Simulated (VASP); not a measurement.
Set up this calculation in VASP 6.6.1, as the native input.

* Task: single point
* Functional: PBE
* Potentials or basis: VASP PAW PBE potentials, release 64 (C)
* Cutoff: 600 eV
* k mesh: 9 × 9 × 6
* Occupations: gaussian, width 0.01 eV
* Spin: no spin polarisation
* Dipole correction: no
* Further INCAR settings: ALGO = Normal; EDIFF = 1e-06; NBANDS = 16

The structure of C lies in POSCAR:

```
C
1.0
    2.4864859322      0.0000000000      0.0000000000
   -1.2432429661      2.1533599834      0.0000000000
    0.0000000000      0.0000000000      4.1385025826
C
4
Direct
    0.3333333333      0.6666666667     -0.0001542105
    0.6666666667      0.3333333333      0.4998457895
    0.3333333333      0.6666666667      0.3741542105
    0.6666666667      0.3333333333      0.8741542105
```

The input as run:

INCAR

```
SYSTEM = C
PREC     = Accurate       ! precision mode
ENCUT    = 600            ! plane-wave cutoff, eV
EDIFF    = 1E-6           ! SCF threshold, eV
ISMEAR   = 0              ! smearing method
SIGMA    = 0.01           ! smearing width, eV
LREAL    = .False.        ! projectors in reciprocal space
LASPH    = .True.         ! aspherical terms in the spheres
NELM     = 120            ! most SCF steps
ALGO     = Normal         ! electronic algorithm
ISIF     = 2              ! what is computed and relaxed
LWAVE    = .False.        ! write WAVECAR
LCHARG   = .False.        ! write CHGCAR
GGA      = PE             ! functional
NBANDS   = 16             ! bands
GGA_COMPAT= .False.
```

KPOINTS

```
Automatic mesh
0
Gamma
  9 9 6
  0 0 0
```

Potentials or basis: VASP PAW PBE potentials, release 64 (C).

Run with:

```console
$ cat potpaw_PBE.64/C/POTCAR > POTCAR
$ mpirun -np 1 vasp_std > vasp.out
```

It gave:

```yaml
Pressure: 13.9 GPa
Largest_force: 0.004 eV/Å
Band_gap_on_the_k_mesh: 3.22 eV (least direct gap 5.00 eV)
```

Caveat: the cell stands under pressure.

Wall time 11 s on 1 thread of Intel Xeon 8481C, with other jobs on the host, peak memory 0.14 GiB.
